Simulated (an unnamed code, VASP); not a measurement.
## One calculation of Ir, two programs

File INCAR:

```
PREC = Accurate
ENCUT = 500
EDIFF = 1E-6
ISMEAR = -1
SIGMA = 0.05
LREAL = False
LASPH = True
NELM = 120
ALGO = Normal
ISIF = 2
LWAVE = False
LCHARG = False
GGA = PE
NBANDS = 10
GGA_COMPAT = False
```

File KPOINTS:

```
regular mesh
0
Gamma
  12 12 12
```

The input POSCAR:

```
Ir
1.0
    0.0000000000      1.9156000000      1.9156000000
    1.8389760000      0.0000000000      1.9156000000
    1.8389760000      1.9156000000      0.0000000000
Ir
1
Direct
    0.0000000000      0.0000000000      0.0000000000
```

The input input.yaml:

```yaml
crystal:
  lattice:
    - [0.0, 1.9156, 1.9156]
    - [1.838976, 0.0, 1.9156]
    - [1.838976, 1.9156, 0.0]
  atoms:
    - { symbol: Ir, position: [0.0, 0.0, 0.0] }
kpoints:
  mp_grid: { grid: [12, 12, 12] }
scf:
  occupations: { method: fermi_dirac, width: 0.05 }
hamiltonian:
  xc: pbe
  pseudopotentials: { kind: all_electron, lapw: { basis_error: 0.001 } }
output:
  forces: true
  stress: true
  eigenvalues: true
```

Change from the starting cell: strain = -0.04.

Alike in both runs: task single point; functional PBE; k mesh 12 × 12 × 12; occupations fermi-dirac, width 0.05 eV; no spin polarisation.

|  | VASP | unnamed code |
| --- | --- | --- |
| version | VASP 6.6.1 | unnamed code |
| potentials or method | VASP PAW PBE potentials, release 64 (Ir), cutoff 500 eV | all-electron LAPW, scalar-relativistic |

|  | VASP | unnamed code | unnamed code less VASP |
| --- | --- | --- | --- |
| gap on the k mesh at the Fermi level (eV) | none | none | - |
| pressure (GPa) | 30.7 | 29.7 | -0.97 |
| traceless stress, the component that is largest in VASP (GPa) | 11.93 | 11.97 | +0.033 |

A gap of «none» marks a metal or a gap that the smearing closes. Both programs put the cell under a high pressure, so it lies far from rest at this level. The unnamed code ran all-electron here, and VASP with PAW potentials.

Neither program's run includes spin-orbit coupling.

How long it took:

|  | VASP | unnamed code |
| --- | --- | --- |
| wall time | not given | 18 s |
| run on | 1 core | 1 thread |
| processor | AMD EPYC 7R13 | Arm Neoverse V2 |
| launch command | `mpirun -np 1 vasp_std > vasp.out` | `dft run input.yaml --threads 1 --pin off --max-ram 3072MiB --backend cpu --events-out ev --progress --plain --runs-dir out` |

Each run was timed once on a shared host, so it is rough. A run may also have computed things that aren't shown. The unnamed code was a development build.
